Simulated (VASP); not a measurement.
Wanted: the native input for a VASP 6.6.1 run.

```yaml
Task: electric field gradients
Functional: PBEsol
Potentials_or_basis: VASP PAW PBE potentials, release 64 (Zn, S)
Cutoff: 400 eV
k_mesh: 8 × 8 × 8
Occupations: fermi-dirac, width 0.01 eV
Spin: no spin polarisation
Dipole_correction: no
Further_INCAR_settings: ALGO = Normal; EDIFF = 1e-08; NBANDS = 16
```

The structure of ZnS lies in POSCAR:

```
ZnS
1.0
    0.0000000000      2.7587430000      2.7046500000
    2.7587430000      0.0000000000      2.7046500000
    2.7587430000      2.7587430000      0.0000000000
Zn S
1 1
Direct
    0.0000000000      0.0000000000      0.0000000000
    0.7500000000      0.7500000000      0.7500000000
```

This cell differs from its parent crystal: equal xx and yy strain of +2 %.

These files were run (other wordings do the same):

INCAR

```
SYSTEM = ZnS
PREC = Accurate
ENCUT = 400
EDIFF = 1E-8
ISMEAR = -1
SIGMA = 0.01
LREAL = .FALSE.
LASPH = .TRUE.
NELM = 120
ALGO = Normal
ISIF = 2
LWAVE = .FALSE.
LCHARG = .FALSE.
GGA = PS
LEFG = .TRUE.
NBANDS = 16
GGA_COMPAT = .FALSE.
```

KPOINTS

```
regular mesh
0
G
  8 8 8
  0 0 0
```

Potentials or basis: VASP PAW PBE potentials, release 64 (Zn, S).

Run with:

```sh
$ cat potpaw_PBE.64/Zn/POTCAR potpaw_PBE.64/S/POTCAR > POTCAR
$ mpirun -np 1 vasp_std > vasp.out
```

Results of the run:

* Pressure: -4.8 GPa
* Band gap on the k mesh: 1.75 eV
* Largest electric field gradient by atom: Zn +3.4; S -3.9 V/Å²

Caveat: the cell differs from its parent crystal (equal xx and yy strain of +2 %); the cell stands under tension; without QUAD_EFG the Cq values of the log hold for a quadrupole moment of 1 mb, not for the nuclei; the PAW data sets were made with another functional, which shifts forces and pressure a little.

Run time: 74 s on 1 thread of Intel Xeon 8259CL, with other jobs on the host, peak memory 0.14 GiB.
